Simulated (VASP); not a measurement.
Wanted: the native input for a VASP 6.6.1 run.

* Task: single point
* Functional: RPBE
* Potentials or basis: VASP PAW PBE potentials, release 64 (Zn, O, S, H)
* Cutoff: 520 eV
* k mesh: 1 × 1 × 1
* Occupations: gaussian, width 0.03 eV
* Spin: no spin polarisation
* Dipole correction: no
* Further INCAR settings: LREAL = Auto; ALGO = Normal; EDIFF = 1e-06; NBANDS = 371; NELMDL = -8

The structure of Zn36H2SO36 lies in POSCAR:

```
Zn36H2SO36
1.0
    9.7500000000      0.0000000000      0.0000000000
    0.0000000000     10.4140000000      0.0000000000
    0.0000000000      0.0000000000     22.0673593120
Zn O S H
36 36 1 2
Direct
    0.1666666700      0.0000000000      0.1132895000
    0.0000000000      0.2500000000      0.1558045100
   -0.0017035400      0.0002187400      0.2429644200
    0.1650376600      0.2562371300      0.2823146200
    0.1577680500      0.0026498000      0.3703540600
   -0.0008594200      0.2724797500      0.3978293500
    0.1666666700      0.5000000000      0.1132895000
    0.0000000000      0.7500000000      0.1558045100
   -0.0015347600      0.5061843600      0.2428901800
    0.1692734500      0.7512689900      0.2862687500
    0.1659273900      0.5071521800      0.3743160200
   -0.0021263600      0.7670129000      0.4015668400
    0.5000000000      0.0000000000      0.1132895000
    0.3333333300      0.2500000000      0.1558045100
    0.3309192700      0.0041621600      0.2412556300
    0.5003620500      0.2519869400      0.2812863000
    0.5109908000     -0.0026931300      0.3676864800
    0.3352872400      0.2775632400      0.3955750200
    0.5000000000      0.5000000000      0.1132895000
    0.3333333300      0.7500000000      0.1558045100
    0.3326935400      0.5034983800      0.2423678200
    0.5001541900      0.7544178800      0.2802299300
    0.5036426000      0.5086760800      0.3692969200
    0.3458253200      0.7387866500      0.4177774400
    0.8333333300      0.0000000000      0.1132895000
    0.6666666700      0.2500000000      0.1558045100
    0.6705501100      0.0019929400      0.2422368300
    0.8341543900      0.2542387300      0.2831323400
    0.8315198300     -0.0029371600      0.3770723400
    0.6653495600      0.2681657000      0.3973262300
    0.8333333300      0.5000000000      0.1132895000
    0.6666666700      0.7500000000      0.1558045100
    0.6682513400      0.5035035700      0.2424478200
    0.8291363000      0.7523133000      0.2879490000
    0.8301945300      0.5062620400      0.3760975200
    0.6516637800      0.7589778900      0.4185715900
    0.1666666700      0.1885000000      0.1132895000
    0.0000000000      0.4385000000      0.1558045100
   -0.0000120200      0.1906462000      0.2431290300
    0.1656937800      0.4458119700      0.2851894000
    0.1682431300      0.1923011000      0.3710672600
   -0.0001304600      0.4483356900      0.4127729800
    0.1666666700      0.6885000000      0.1132895000
    0.0000000000      0.9385000000      0.1558045100
   -0.0010946400      0.6957119200      0.2457218400
    0.1676138000      0.9427781000      0.2849880900
    0.1732903100      0.6992220700      0.3757058600
    0.0021291500      0.9453142200      0.4153046800
    0.5000000000      0.1885000000      0.1132895000
    0.3333333300      0.4385000000      0.1558045100
    0.3312371400      0.1931010400      0.2429700600
    0.5002492800      0.4410418700      0.2824366800
    0.4974897500      0.1879871500      0.3695899600
    0.3366552600      0.4522592600      0.4112452600
    0.5000000000      0.6885000000      0.1132895000
    0.3333333300      0.9385000000      0.1558045100
    0.3304998600      0.6922972400      0.2420211300
    0.4987882400      0.9455901600      0.2816444600
    0.5003593300      0.6963259200      0.3630560600
    0.3336314100      0.9403714400      0.4116028900
    0.8333333300      0.1885000000      0.1132895000
    0.6666666700      0.4385000000      0.1558045100
    0.6683316900      0.1915836600      0.2429131000
    0.8335094300      0.4444035100      0.2859550400
    0.8338732600      0.1895679100      0.3708136500
    0.6626802400      0.4436350000      0.4125220900
    0.8333333300      0.6885000000      0.1132895000
    0.6666666700      0.9385000000      0.1558045100
    0.6696178400      0.6923648300      0.2420965200
    0.8335988400      0.9429776400      0.2864187200
    0.8246829700      0.6968973700      0.3767612900
    0.6639119800      0.9435167500      0.4137787200
    0.4948813200      0.7138148500      0.5012444100
    0.4955421300      0.5843040700      0.4946354300
    0.3380487800      0.9727914500      0.4528241100
```

These files were run (other wordings do the same):

INCAR

```
PREC = Accurate ; ENCUT = 520
EDIFF = 1E-6 ; ISMEAR = 0
SIGMA = 0.03 ; LREAL = Auto
LASPH = T ; NELM = 120
ALGO = Normal ; ISIF = 2
LWAVE = F ; LCHARG = F
GGA = RP ; NBANDS = 371
GGA_COMPAT = F ; NELMDL = -8
```

KPOINTS

```
Automatic mesh
0
Gamma
  1 1 1
```

Potentials or basis: VASP PAW PBE potentials, release 64 (Zn, O, S, H).

Launch:

```sh
$ cat potpaw_PBE.64/Zn/POTCAR potpaw_PBE.64/O/POTCAR potpaw_PBE.64/S/POTCAR potpaw_PBE.64/H/POTCAR > POTCAR
$ mpirun -np 1 vasp_gam > vasp.out
```

It gave:

The largest force is 1.316 eV/Å and the band gap on the k mesh is 0.76 eV.

Caveat: the k points lie up to 0.64 Å⁻¹ apart; there is no dipole correction, which matters where the two faces differ; semilocal functionals underestimate gaps, and a narrow one can read as zero; the PAW data sets were made with another functional, which shifts forces and pressure a little.

Wall time 53 min on 1 thread of Intel(R) Xeon(R) Platinum 8375C CPU @ 2.90GHz (Ice Lake), with other jobs on the host, peak memory 1.9 GiB.
